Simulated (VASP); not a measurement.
# ZrH4 (Amm2) in VASP: relaxation of cell and atoms with PBE

Aim: the relaxation of cell and atoms of ZrH4 with PBE.

Everything below comes from runs of VASP 6.6.1. Logs are shortened: lines on timing, memory, paths and dates and some standing lists are left out, and cuts for length are marked.

**1. The cell of the first run**

The structure is orthorhombic, space group Amm2 (No. 38). Conventional cell: a = 3.385 Å, b = 4.960 Å, c = 5.497 Å, α = 90.00°, β = 90.00°, γ = 90.00°. Within 1.8 Å of Zr (site symmetry mm2) lie 4 H at 1.35 to 1.39 Å. Within 1.2 Å of H (site symmetry m) lie 2 H at 0.92 to 0.99 Å. Within 1.3 Å of H (site symmetry m) lie 1 H at 0.99 Å.

The cell was generated, and may not be a known phase.

**2. Relaxation of cell and atoms, PBE**

Input file INCAR:

```
PREC = Accurate
ENCUT = 500
EDIFF = 1E-7
ISMEAR = 0
SIGMA = 0.15
LREAL = F
LASPH = T
NELM = 120
ALGO = Normal
ISIF = 3
LWAVE = F
LCHARG = F
GGA = PE
IBRION = 2
NSW = 36
EDIFFG = -0.08
GGA_COMPAT = F
NELMIN = 4
```

Input file KPOINTS:

```
regular mesh
0
Gamma
  4 3 3
```

Input file POSCAR:

```
ZrH4
1.0
    3.3853727200      0.0000000000      0.0000000000
    0.0000000000      2.4798136700      2.7484011700
    0.0000000000     -2.4798136700      2.7484011700
Zr H
1 4
Direct
    0.5000000000      0.2622471600      0.2622471600
    0.5000000000      0.1246911800      0.9387525500
    0.5000000000      0.9387525500      0.1246911800
    0.5000000000      0.8972753700      0.3938367100
    0.5000000000      0.3938367100      0.8972753700
```

Potentials or basis: VASP PAW PBE potentials, release 64 (Zr_sv, H).

Started as:

```sh
$ cat potpaw_PBE.64/Zr_sv/POTCAR potpaw_PBE.64/H/POTCAR > POTCAR
$ mpirun -np 1 vasp_std > vasp.out
```

OUTCAR:

```text
PREC = Accurate
   ENCUT = 500
   EDIFF = 1E-7
   ISMEAR = 0
   LREAL = F
   LASPH = T
   NELM = 120
   ISIF = 3
   GGA = PE
   IBRION = 2
   NSW = 36
   EDIFFG = -0.08
   NELMIN = 4

 ion  position               nearest neighbor table
   1  0.500  0.262  0.262-   2 1.35   3 1.35   4 1.39   5 1.39
   2  0.500  0.125  0.939-   1 1.35
   3  0.500  0.939  0.125-   1 1.35
   4  0.500  0.897  0.394-   1 1.39
   5  0.500  0.394  0.897-   1 1.39

  LATTYP: Found a base centered orthorhombic cell.
 ALAT       =     4.9596273400
 B/A-ratio  =     1.1083095489
 C/A-ratio  =     0.6825861074

  Lattice vectors:

 A1 = (   0.0000000000,   2.4798136700,  -2.7484011700)
 A2 = (   0.0000000000,   2.4798136700,   2.7484011700)
 A3 = (   3.3853727200,   0.0000000000,   0.0000000000)

Analysis of symmetry for initial positions (statically):
=====================================================================
 Subroutine PRICEL returns:
 Original cell was already a primitive cell.

 Routine SETGRP: Setting up the symmetry group for a
 base centered orthorhombic supercell.

 Subroutine GETGRP returns: Found  4 space group operations
 (whereof  4 operations were pure point group operations)
 out of a pool of  8 trial point group operations.

The static configuration has the point symmetry C_2v.

Analysis of symmetry for dynamics (positions and initial velocities):
=====================================================================
 Subroutine PRICEL returns:
 Original cell was already a primitive cell.

 Routine SETGRP: Setting up the symmetry group for a
 base centered orthorhombic supercell.

 Subroutine GETGRP returns: Found  4 space group operations
 (whereof  4 operations were pure point group operations)
 out of a pool of  8 trial point group operations.

The dynamic configuration has the point symmetry C_2v.

 Subroutine INISYM returns: Found  4 space group operations
 (whereof  4 operations are pure point group operations),
 and found     1 'primitive' translations

----------------------------------------------------------------------------------------

                                     Primitive cell

  volume of cell :      46.1462

  direct lattice vectors                    reciprocal lattice vectors
     3.385372720  0.000000000  0.000000000     0.295388450  0.000000000  0.000000000
     0.000000000  2.479813670  2.748401170     0.000000000  0.201628052  0.181923951
     0.000000000 -2.479813670  2.748401170     0.000000000 -0.201628052  0.181923951
[... 108 lines left out ...]
 conjugate gradient relaxation of ions
 non-spin polarized calculation
 Gauss-broadening in eV      SIGMA  =   0.15
  energy-cutoff  :      500.00
  volume of cell :       46.15
 maximum number of plane-waves:      1184
 NGX is ok and might be reduce to    28

--------------------------------------- Ionic step        1  -------------------------------------------

 number of electron      15.9999998 magnetization

 Free energy of the ion-electron system (eV)
  ---------------------------------------------------
  ext. energy  EPLUGINS =         0.00000000
  ---------------------------------------------------
  free energy    TOTEN  =       -11.61062232 eV

  energy without entropy =      -11.59383328  energy(sigma->0) =      -11.60222780

------------------------ aborting loop because EDIFF is reached ----------------------------------------

  FORCE on cell =-STRESS in cart. coord.  units (eV):
  Direction    XX          YY          ZZ          XY          YZ          ZX
  --------------------------------------------------------------------------------------
  -------------------------------------------------------------------------------------
  Total       -1.4066981     24.2974939     35.9618296      0.0000000      0.0000000      0.0000000
  in kB      -48.8400195    843.5996757   1248.5809399      0.0000000      0.0000000      0.0000000
  external PRESSURE =     681.1135321 kB  Pullay stress =       0.0000000 kB
[... 98 lines left out ...]
  FREE ENERGIE OF THE ION-ELECTRON SYSTEM (eV)
  ---------------------------------------------------
  free  energy   TOTEN  =       -18.4659418761 eV

  energy  without entropy=      -18.4359111427  energy(sigma->0) =      -18.45092651

 E-fermi :   3.8170     XC(G=0):  -9.1451

 val. band max:        3.7836117887   @ k =   0.2500   0.3333   0.3333
 cond. band min:       3.8317537391   @ k =   0.2500  -0.3333   0.3333
 fundamental gap:      0.0481419504
 Fermi energy:         3.8170093828

 k-point     1 :       0.0000    0.0000    0.0000
  band No.  band energies     occupation
      1     -45.6507      2.00000
      2     -23.7597      2.00000
      3     -23.6854      2.00000
      4     -23.2664      2.00000
      5      -6.3504      2.00000
      6      -1.0820      2.00000
      7       0.7938      2.00000
      8       2.1552      2.00000
      9       5.3503      0.00000
     10       6.3662      0.00000
     11       6.7581      0.00000
     12       6.8555      0.00000
[... 151 lines left out ...]
 k-point    12 :       0.5000   -0.3333    0.3333
  band No.  band energies     occupation
      1     -45.5919      2.00000
      2     -23.8024      2.00000
      3     -23.7736      2.00000
      4     -23.6985      2.00000
      5      -4.5524      2.00000
      6      -0.1426      2.00000
      7       0.7978      2.00000
      8       2.7217      2.00000
      9       2.9760      2.00000
     10       6.1506      0.00000
     11       7.5807      0.00000
     12       7.7059      0.00000

[... ionic steps 4 to 18 ...]

--------------------------------------- Ionic step       19  -------------------------------------------

 number of electron      16.0000001 magnetization

------------------------ aborting loop because EDIFF is reached ----------------------------------------
[... 73 lines left out ...]
--------------------------------------- Ionic step       21  -------------------------------------------

 number of electron      16.0000002 magnetization

 Free energy of the ion-electron system (eV)
  ---------------------------------------------------
  ext. energy  EPLUGINS =         0.00000000
  ---------------------------------------------------
  free energy    TOTEN  =       -20.85464804 eV

  energy without entropy =      -20.83450149  energy(sigma->0) =      -20.84457477

 E-fermi :   4.0777     XC(G=0):  -9.3248

 val. band max:        4.0706003020   @ k =   0.2500  -0.3333   0.3333
 cond. band min:       4.0783566839   @ k =   0.2500   0.3333   0.3333
 fundamental gap:      0.0077563819
 Fermi energy:         4.0777268575

 k-point     1 :       0.0000    0.0000    0.0000
  band No.  band energies     occupation
      1     -45.2510      2.00000
      2     -23.3736      2.00000
      3     -23.2757      2.00000
      4     -22.9045      2.00000
      5      -6.3494      2.00000
      6      -0.7549      2.00000
      7       1.1530      2.00000
      8       2.4557      2.00000
      9       5.9828      0.00000
     10       6.3660      0.00000
     11       7.0953      0.00000
     12       7.2361      0.00000
[... 195 lines left out ...]
  FREE ENERGIE OF THE ION-ELECTRON SYSTEM (eV)
  ---------------------------------------------------
  free  energy   TOTEN  =       -20.8546480403 eV

  energy  without entropy=      -20.8345014938  energy(sigma->0) =      -20.84457477

 reached required accuracy - stopping structural energy minimisation
```

CONTCAR:

```text
ZrH4
   1.00000000000000
     3.1740319072388030    0.0000000000000000    0.0000000000000000
     0.0000000000000000    2.8056536884434742    2.6596490454569794
     0.0000000000000000   -2.8056536884434742    2.6596490454569794
  Zr              H
     1     4
Direct
     0.5000000000000000    0.3386751037001368    0.3386751037001369
     0.5000000000000000    0.0440705689640376    0.8997853537454009
     0.5000000000000000    0.8997853537454008    0.0440705689640376
     0.5000000000000000    0.8579782933828189    0.4762936502076079
     0.5000000000000000    0.4762936502076079    0.8579782933828188

  0.00000000E+00  0.00000000E+00  0.00000000E+00
  0.00000000E+00  0.00000000E+00  0.00000000E+00
  0.00000000E+00  0.00000000E+00  0.00000000E+00
  0.00000000E+00  0.00000000E+00  0.00000000E+00
  0.00000000E+00  0.00000000E+00  0.00000000E+00
```

Run time: 4.3 min. Hardware: 1 thread of Intel Xeon 8481C, shared host; peak memory 0.16 GiB.

Results:

```
Free energy                           : -20.8546 eV
Relaxed volume                        : 9.47 Å³/atom
Relaxed cell                          : a = 3.174 Å, b = 3.866 Å, c = 3.866 Å, α = 93.06°, β = 90.00°, γ = 90.00°
Space group after relaxing (to 0.1 Å) : Amm2 (No. 38)
Pressure after relaxing               : 0.7 GPa
Largest force after relaxing          : 0.071 eV/Å
Band gap on the k mesh                : zero (bands 8 and 9 overlap by 0.73 eV)
```

Forces on the atoms (eV/Å):
```
Zr   0.000  0.000  0.006
H    0.000  0.068 -0.019
H    0.000 -0.068 -0.019
H    0.000  0.063  0.016
H    0.000 -0.063  0.016
```

Final structure:
```yaml
crystal:
  lattice:
    - [3.17403, 0.00000, 0.00000]
    - [0.00000, 2.80565, 2.65965]
    - [0.00000, -2.80565, 2.65965]
  atoms:
    - { symbol: Zr, position: [0.50000, 0.33868, 0.33868] }
    - { symbol: H, position: [0.50000, 0.04407, 0.89979] }
    - { symbol: H, position: [0.50000, 0.89979, 0.04407] }
    - { symbol: H, position: [0.50000, 0.85798, 0.47629] }
    - { symbol: H, position: [0.50000, 0.47629, 0.85798] }
```

Levels at points of the mesh, in eV from the Fermi level:
```csv
k point,band 6,band 7,band 8,band 9,band 10,band 11
"(0.00, 0.00, 0.00)",-4.83,-2.92,-1.62,1.91,2.29,3.02
"(0.50, 0.00, 0.00)",-4.24,-2.16,-0.17,0.47,0.62,2.34
```

Caveat: the k points lie up to 0.54 Å⁻¹ apart in the final cell, too coarse for converged energies and pressures of a metal; the relaxation stopped at a loose force limit of 0.08 eV/Å, so its end isn't a converged minimum.
